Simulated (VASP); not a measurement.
# GeSb4Te7 (P-3m1) in VASP: notebook

The runs below take GeSb4Te7 through relaxation of shape and atoms at fixed volume, single point, with PBE.

Everything below comes from runs of VASP 6.6.1. Logs are shortened: lines on timing, memory, paths and dates and some standing lists are left out, and cuts for length are marked.

### Step 1. The cell of the first run

The structure is trigonal, space group P-3m1 (No. 164). The conventional cell has a = 4.232 Å, b = 4.232 Å, c = 23.300 Å, α = 90.00°, β = 90.00°, γ = 120.00°. Within 3.9 Å of Ge (site symmetry -3m) lie 6 Te at 2.95 Å. Sb (site symmetry 3m) has 6 Te at 2.98 to 3.13 Å within 3.9 Å. Sb (site symmetry 3m) has 6 Te at 2.97 to 3.14 Å within 3.9 Å. Within 3.9 Å of Te (site symmetry 3m) lie 3 Sb at 2.98 Å and 3 Te at 3.62 Å. Within 3.9 Å of Te (site symmetry 3m) lie 3 Sb at 2.97 Å and 3 Te at 3.62 Å. Within 3.9 Å of Te (site symmetry 3m) lie 3 Ge at 2.95 Å and 3 Sb at 3.14 Å. Within 4.4 Å of Te (site symmetry -3m) lie 6 Sb at 3.13 Å and 12 Te at 4.23 to 4.40 Å.

### Step 2. Relaxation of shape and atoms at fixed volume, PBE (30.12 Å³/atom)

File INCAR:

```
SYSTEM = GeSb4Te7
ALGO     = Normal         ! electronic algorithm
EDIFF    = 1E-7           ! SCF threshold, eV
EDIFFG   = -0.01          ! ionic threshold
ENCUT    = 500            ! plane-wave cutoff, eV
GGA      = PE             ! functional
GGA_COMPAT= .FALSE.      
IBRION   = 2              ! ionic algorithm
ISIF     = 4              ! what is computed and relaxed
ISMEAR   = 0              ! smearing method
LASPH    = .TRUE.         ! aspherical terms in the spheres
LCHARG   = .FALSE.        ! write CHGCAR
LREAL    = .FALSE.        ! projectors in reciprocal space
LWAVE    = .FALSE.        ! write WAVECAR
NELM     = 120            ! most SCF steps
NELMIN   = 4            
NSW      = 50             ! ionic steps
PREC     = Accurate       ! precision mode
SIGMA    = 0.02           ! smearing width, eV
```

File KPOINTS:

```
k-points
0
G
  12 12 2
  0 0 0
```

File POSCAR:

```
GeSb4Te7
1.0
    4.2322154523      0.0000000000      0.0000000000
   -2.1161077261      3.6652060960      0.0000000000
    0.0000000000      0.0000000000     23.2999375406
Ge Sb Te
1 4 7
Direct
    0.0000000000      0.0000000000      0.5000000000
    0.6666666667      0.3333333333      0.9160194829
    0.3333333333      0.6666666667      0.3441467629
    0.3333333333      0.6666666667      0.0839805171
    0.6666666667      0.3333333333      0.6558532371
    0.3333333333      0.6666666667      0.8430961356
    0.6666666667      0.3333333333      0.1569038644
    0.0000000000      0.0000000000      0.7285491842
    0.6666666667      0.3333333333      0.4290002047
    0.3333333333      0.6666666667      0.5709997953
    0.0000000000      0.0000000000      0.0000000000
    0.0000000000      0.0000000000      0.2714508158
```

Potentials or basis: VASP PAW PBE potentials, release 64 (Ge_d, Sb, Te).

Launch:

```sh
$ cat potpaw_PBE.64/Ge_d/POTCAR potpaw_PBE.64/Sb/POTCAR potpaw_PBE.64/Te/POTCAR > POTCAR
$ mpirun -np 1 vasp_std > vasp.out
```

OUTCAR:

```text
SYSTEM = GeSb4Te7
   EDIFF = 1E-7
   EDIFFG = -0.01
   ENCUT = 500
   GGA = PE
   IBRION = 2
   ISIF = 4
   ISMEAR = 0
   LASPH = .TRUE.
   LREAL = .FALSE.
   NELM = 120
   NELMIN = 4
   NSW = 50
   PREC = Accurate

 ion  position               nearest neighbor table
   1  0.000  0.000  0.500-   9 2.95  10 2.95  10 2.95   9 2.95   9 2.95  10 2.95
   2  0.667  0.333  0.916-   6 2.98   6 2.98   6 2.98  11 3.13  11 3.13  11 3.13
   3  0.333  0.667  0.344-  12 2.97  12 2.97  12 2.97   9 3.14   9 3.14   9 3.14
   4  0.333  0.667  0.084-   7 2.98   7 2.98   7 2.98  11 3.13  11 3.13  11 3.13
   5  0.667  0.333  0.656-   8 2.97   8 2.97   8 2.97  10 3.14  10 3.14  10 3.14
   6  0.333  0.667  0.843-   2 2.98   2 2.98   2 2.98   8 3.62   8 3.62   8 3.62
   7  0.667  0.333  0.157-   4 2.98   4 2.98   4 2.98  12 3.62  12 3.62  12 3.62
   8  0.000  0.000  0.729-   5 2.97   5 2.97   5 2.97   6 3.62   6 3.62   6 3.62
   9  0.667  0.333  0.429-   1 2.95   1 2.95   1 2.95   3 3.14   3 3.14   3 3.14
  10  0.333  0.667  0.571-   1 2.95   1 2.95   1 2.95   5 3.14   5 3.14   5 3.14
  11  0.000  0.000  0.000-   2 3.13   4 3.13   4 3.13   2 3.13   2 3.13   4 3.13
  12  0.000  0.000  0.271-   3 2.97   3 2.97   3 2.97   7 3.62   7 3.62   7 3.62

  LATTYP: Found a hexagonal cell.
 ALAT       =     4.2322154523
 C/A-ratio  =     5.5053760384

  Lattice vectors:

 A1 = (   4.2322154523,   0.0000000000,   0.0000000000)
 A2 = (  -2.1161077261,   3.6652060960,   0.0000000000)
 A3 = (   0.0000000000,   0.0000000000,  23.2999375406)

Analysis of symmetry for initial positions (statically):
=====================================================================
 Subroutine PRICEL returns:
 Original cell was already a primitive cell.

 Routine SETGRP: Setting up the symmetry group for a
 hexagonal supercell.

 Subroutine GETGRP returns: Found 12 space group operations
 (whereof 12 operations were pure point group operations)
 out of a pool of 24 trial point group operations.

The static configuration has the point symmetry D_3d.

Analysis of symmetry for dynamics (positions and initial velocities):
=====================================================================
 Subroutine PRICEL returns:
 Original cell was already a primitive cell.

 Routine SETGRP: Setting up the symmetry group for a
 hexagonal supercell.

 Subroutine GETGRP returns: Found 12 space group operations
 (whereof 12 operations were pure point group operations)
 out of a pool of 24 trial point group operations.

The dynamic configuration has the point symmetry D_3d.

 Subroutine INISYM returns: Found 12 space group operations
 (whereof 12 operations are pure point group operations),
 and found     1 'primitive' translations

----------------------------------------------------------------------------------------

                                     Primitive cell

  volume of cell :     361.4273

  direct lattice vectors                    reciprocal lattice vectors
     4.232215452  0.000000000  0.000000000     0.236282867  0.136417977  0.000000000
    -2.116107726  3.665206096  0.000000000     0.000000000  0.272835954  0.000000000
     0.000000000  0.000000000 23.299937541     0.000000000  0.000000000  0.042918570

  length of vectors
     4.232215452  4.232215452 23.299937541     0.272835954  0.272835954  0.042918570

  position of ions in fractional coordinates (direct lattice)
     0.000000000  0.000000000  0.500000000
     0.666666667  0.333333333  0.916019483
     0.333333333  0.666666667  0.344146763
     0.333333333  0.666666667  0.083980517
     0.666666667  0.333333333  0.655853237
     0.333333333  0.666666667  0.843096136
     0.666666667  0.333333333  0.156903864
     0.000000000  0.000000000  0.728549184
     0.666666667  0.333333333  0.429000205
     0.333333333  0.666666667  0.570999795
     0.000000000  0.000000000  0.000000000
     0.000000000  0.000000000  0.271450816

  ion indices of the primitive-cell ions
   primitive index   ion index
                 1           1
                 2           2
                 3           3
                 4           4
                 5           5
                 6           6
                 7           7
                 8           8
                 9           9
                10          10
                11          11
                12          12

----------------------------------------------------------------------------------------

 KPOINTS: k-points

Automatic generation of k-mesh.
 Grid dimensions read from file:
 generate k-points for:   12   12    2

 Generating k-lattice:

  Cartesian coordinates                     Fractional coordinates (reciprocal lattice)
     0.019690239  0.011368165  0.000000000     0.083333333  0.000000000  0.000000000
     0.000000000  0.022736329  0.000000000     0.000000000  0.083333333  0.000000000
     0.000000000  0.000000000  0.021459285     0.000000000  0.000000000  0.500000000

  Length of vectors
     0.022736329  0.022736329  0.021459285

  Shift w.r.t. Gamma in fractional coordinates (k-lattice)
     0.000000000  0.000000000  0.000000000

 Subroutine IBZKPT returns following result:
 ===========================================

 Found     38 irreducible k-points:

 Following reciprocal coordinates:
            Coordinates               Weight
  0.000000  0.000000  0.000000      1.000000
  0.083333  0.000000  0.000000      6.000000
  0.166667  0.000000  0.000000      6.000000
  0.250000 -0.000000  0.000000      6.000000
  0.333333  0.000000  0.000000      6.000000
  0.416667 -0.000000  0.000000      6.000000
[... 16 lines left out ...]
  0.250000 -0.000000  0.500000      6.000000
  0.333333  0.000000  0.500000      6.000000
 [... further k-points ...]
   k-points           NKPTS =     38   k-points in BZ     NKDIM =     38   number of bands    NBANDS=     45
   number of dos      NEDOS =    301   number of ions     NIONS =     12
   total plane-waves  NPLWV = 184320
   dimension x,y,z NGX =    32 NGY =   32 NGZ =  180
   dimension x,y,z NGXF=    64 NGYF=   64 NGZF=  360
   ions per type =               1   4   7
   NGX,Y,Z   is equivalent  to a cutoff of  12.57, 12.57, 12.84 a.u.
   NGXF,Y,Z  is equivalent  to a cutoff of  25.14, 25.14, 25.69 a.u.
 SYSTEM =  GeSb4Te7
   PREC   = accura    normal or accurate (medium, high low for compatibility)
   ISTART =      0    job   : 0-new  1-cont  2-samecut
   ICHARG =      2    charge: 1-file 2-atom 10-const
   ISPIN  =      1    spin polarized calculation?
   LNONCOLLINEAR =      F non collinear calculations
   LSORBIT =      F    spin-orbit coupling
   LASPH  =      T    aspherical Exc in radial PAW
   ENCUT  =  500.0 eV  36.75 Ry    6.06 a.u.   7.72  7.72 42.48*2*pi/ulx,y,z
   NELM   =    120;   NELMIN=  4; NELMDL= -5     # of ELM steps
   EDIFF  = 0.1E-06   stopping-criterion for ELM
   LREAL  =      F    real-space projection
   EDIFFG = -.1E-01   stopping-criterion for IOM
   NSW    =     50    number of steps for IOM
   IBRION =      2    ionic relax: 0-MD 1-quasi-New 2-CG
   NFREE  =      1    steps in history (QN), initial steepest desc. (CG)
   ISIF   =      4    stress and relaxation
   ISYM   =      2    0-nonsym 1-usesym 2-fastsym
   POTIM  = 0.5000    time-step for ionic-motion
   TEBEG  =    0.0;   TEEND  =   0.0 temperature during run
   PSTRESS=    0.0 pullay stress
   NELECT =      76.0000    total number of electrons
   NUPDOWN=      -1.0000    fix difference up-down
   EMIN   =  10.00;   EMAX   =-10.00  energy-range for DOS
   EFERMI =   0.00;   METHOD = LEGACY
   ISMEAR =     0;   SIGMA  =   0.02  broadening in eV -4-tet -1-fermi 0-gaus
   EFERMI_NEDOS =   21; number of points for ismear=-14 and -15
   IALGO  =     38    algorithm
   IMIX   =      4    mixing-type and parameters
     AMIX     =   0.40;   BMIX     =  1.00
     AMIX_MAG =   1.60;   BMIX_MAG =  1.00
  volume/ion in A,a.u.               =      30.12       203.25
  Fermi-wavevector in a.u.,A,eV,Ry     =   0.973507  1.839661 12.894456  0.947716
  Thomas-Fermi vector in A             =   2.103892
   LORBIT       =      0    0 simple, 1 ext, 2 COOP (PROOUT), +10 PAW based schemes
   GGA     = PE    functional components
   LHFCALC =     F    Hartree Fock is set to
   AEXX    =    0.0000 exact exchange contribution
   IVDW    =     0    specifies the selected vdW correction
   LEPSILON=     F    determine dielectric tensor
   LRPA    =     F    only Hartree local field effects (RPA)
 conjugate gradient relaxation of ions
 non-spin polarized calculation
 Gauss-broadening in eV      SIGMA  =   0.02
  energy-cutoff  :      500.00
  volume of cell :      361.43
 maximum number of plane-waves:      9247
 NGX is ok and might be reduce to    32

--------------------------------------- Ionic step        1  -------------------------------------------

 number of electron      76.0000026 magnetization

 Free energy of the ion-electron system (eV)
  ---------------------------------------------------
  ext. energy  EPLUGINS =         0.00000000
  ---------------------------------------------------
  free energy    TOTEN  =       -44.24900834 eV

  energy without entropy =      -44.24900448  energy(sigma->0) =      -44.24900641

------------------------ aborting loop because EDIFF is reached ----------------------------------------

  FORCE on cell =-STRESS in cart. coord.  units (eV):
  Direction    XX          YY          ZZ          XY          YZ          ZX
  --------------------------------------------------------------------------------------
  -------------------------------------------------------------------------------------
  Total        8.0134744      8.0134744      8.2733476      0.0000000      0.0000000      0.0000000
  in kB       35.5230716     35.5230716     36.6750680      0.0000000      0.0000000      0.0000000
  external PRESSURE =      35.9070704 kB  Pullay stress =       0.0000000 kB
[... 119 lines left out ...]
  FREE ENERGIE OF THE ION-ELECTRON SYSTEM (eV)
  ---------------------------------------------------
  free  energy   TOTEN  =       -44.2615762245 eV

  energy  without entropy=      -44.2615334651  energy(sigma->0) =      -44.26155484

[... ionic steps 4 to 10 ...]

--------------------------------------- Ionic step       11  -------------------------------------------

 number of electron      76.0000025 magnetization

------------------------ aborting loop because EDIFF is reached ----------------------------------------

  FORCE on cell =-STRESS in cart. coord.  units (eV):
  Direction    XX          YY          ZZ          XY          YZ          ZX
  --------------------------------------------------------------------------------------
  -------------------------------------------------------------------------------------
  Total        6.9436888      6.9436888      6.9567495      0.0000000      0.0000000     -0.0000000
  in kB       30.7808002     30.7808002     30.8386970      0.0000000      0.0000000     -0.0000000
  external PRESSURE =      30.8000992 kB  Pullay stress =       0.0000000 kB
[... 77 lines left out ...]
  energy  without entropy=      -44.2703714976  energy(sigma->0) =      -44.27042388

--------------------------------------- Ionic step       13  -------------------------------------------

 number of electron      76.0000025 magnetization

 Free energy of the ion-electron system (eV)
  ---------------------------------------------------
  ext. energy  EPLUGINS =         0.00000000
  ---------------------------------------------------
  free energy    TOTEN  =       -44.27055170 eV

  energy without entropy =      -44.27044779  energy(sigma->0) =      -44.27049974

 E-fermi :   7.1970     XC(G=0):  -9.5425

 val. band max:        6.9777103871   @ k =   0.0000   0.0000   0.0000
 cond. band min:       7.2004609374   @ k =   0.0000   0.0000   0.5000
 fundamental gap:      0.2227505503
 Fermi energy:         7.1969709579

 k-point     1 :       0.0000    0.0000    0.0000
  band No.  band energies     occupation
      1     -17.9263      2.00000
      2     -17.9263      2.00000
      3     -17.9206      2.00000
      4     -17.9183      2.00000
      5     -17.9183      2.00000
      6      -6.4805      2.00000
[... 1141 lines left out ...]
     44       8.6807      0.00000
     45       8.9195      0.00000

 [... further k-points ...]

------------------------ aborting loop because EDIFF is reached ----------------------------------------

  FORCE on cell =-STRESS in cart. coord.  units (eV):
  Direction    XX          YY          ZZ          XY          YZ          ZX
  --------------------------------------------------------------------------------------
  -------------------------------------------------------------------------------------
  Total        6.9569587      6.9569587      6.9011189      0.0000000      0.0000000      0.0000000
  in kB       30.8396246     30.8396246     30.5920914      0.0000000      0.0000000      0.0000000
  external PRESSURE =      30.7571135 kB  Pullay stress =       0.0000000 kB
[... 27 lines left out ...]
  FREE ENERGIE OF THE ION-ELECTRON SYSTEM (eV)
  ---------------------------------------------------
  free  energy   TOTEN  =       -44.2705516967 eV

  energy  without entropy=      -44.2704477911  energy(sigma->0) =      -44.27049974

 reached required accuracy - stopping structural energy minimisation
```

Run time: 1.9 h. Hardware: 1 thread of Intel Xeon Platinum 8259CL at 2.50GHz (Skylake/Cascade Lake), shared host; peak memory 0.84 GiB.

Results:

```yaml
Free_energy: -44.2706 eV
Energy_gained_by_relaxing: 1.8 meV/atom
Ionic_steps: 13
Pressure_after_relaxing: 3.1 GPa
Largest_force_after_relaxing: 0.008 eV/Å
Band_gap_on_the_k_mesh: zero (filled and empty bands touch)
```

Forces on the atoms (eV/Å):
```
Ge   0.000  0.000  0.000
Sb   0.000  0.000  0.008
Sb   0.000  0.000 -0.002
Sb   0.000  0.000 -0.008
Sb   0.000  0.000  0.002
Te   0.000  0.000  0.005
Te   0.000  0.000 -0.005
Te   0.000  0.000  0.005
Te   0.000  0.000 -0.001
Te   0.000  0.000  0.001
Te   0.000  0.000  0.000
Te   0.000  0.000 -0.005
```

Step by step:
```
step  energy change (eV)  largest force (eV/Å)  pressure (GPa)  volume (Å³)
   1              0.0000                0.2437            3.59       361.43
   2             -0.0102                0.1319            3.43       361.43
   3             -0.0126                0.1007            3.29       361.43
   4             -0.0126                0.0935            3.30       361.43
   5             -0.0149                0.0765            3.27       361.43
   6             -0.0191                0.0557            3.17       361.43
   7             -0.0146                0.1800            2.99       361.43
   8             -0.0196                0.0865            3.13       361.43
   9             -0.0209                0.0453            3.10       361.43
  10             -0.0213                0.0141            3.08       361.43
  11             -0.0215                0.0104            3.08       361.43
  12             -0.0215                0.0194            3.08       361.43
  13             -0.0215                0.0079            3.08       361.43
```

Final structure:
```yaml
crystal:
  lattice:
    - [4.24162, 0.00000, 0.00000]
    - [-2.12081, 3.67335, 0.00000]
    - [0.00000, 0.00000, 23.19672]
  atoms:
    - { symbol: Ge, position: [0.00000, 0.00000, 0.50000] }
    - { symbol: Sb, position: [0.66667, 0.33333, 0.91520] }
    - { symbol: Sb, position: [0.33333, 0.66667, 0.34324] }
    - { symbol: Sb, position: [0.33333, 0.66667, 0.08480] }
    - { symbol: Sb, position: [0.66667, 0.33333, 0.65676] }
    - { symbol: Te, position: [0.33333, 0.66667, 0.84071] }
    - { symbol: Te, position: [0.66667, 0.33333, 0.15929] }
    - { symbol: Te, position: [0.00000, 0.00000, 0.73097] }
    - { symbol: Te, position: [0.66667, 0.33333, 0.42863] }
    - { symbol: Te, position: [0.33333, 0.66667, 0.57137] }
    - { symbol: Te, position: [0.00000, 0.00000, 0.00000] }
    - { symbol: Te, position: [0.00000, 0.00000, 0.26903] }
```

Levels at points of the mesh, in eV from the Fermi level:
```
           k point  band 36  band 37  band 38  band 39  band 40  band 41
(0.00, 0.00, 0.00)    -1.37    -0.46    -0.22     0.16     0.16     0.19
(0.50, 0.00, 0.00)    -1.75    -1.18    -1.15     0.63     0.66     0.69
(0.00, 0.00, 0.50)    -1.19    -0.55     0.00     0.00     0.01     0.04
(0.50, 0.00, 0.50)    -1.49    -1.18    -0.64     0.12     0.21     0.35
```

Caveat: spin-orbit coupling is left out, which moves the levels of the heavy elements.

(Part 1 of 3 ends here.)

The gap in the log of VASP goes by the Fermi energy; the results here count the filled bands.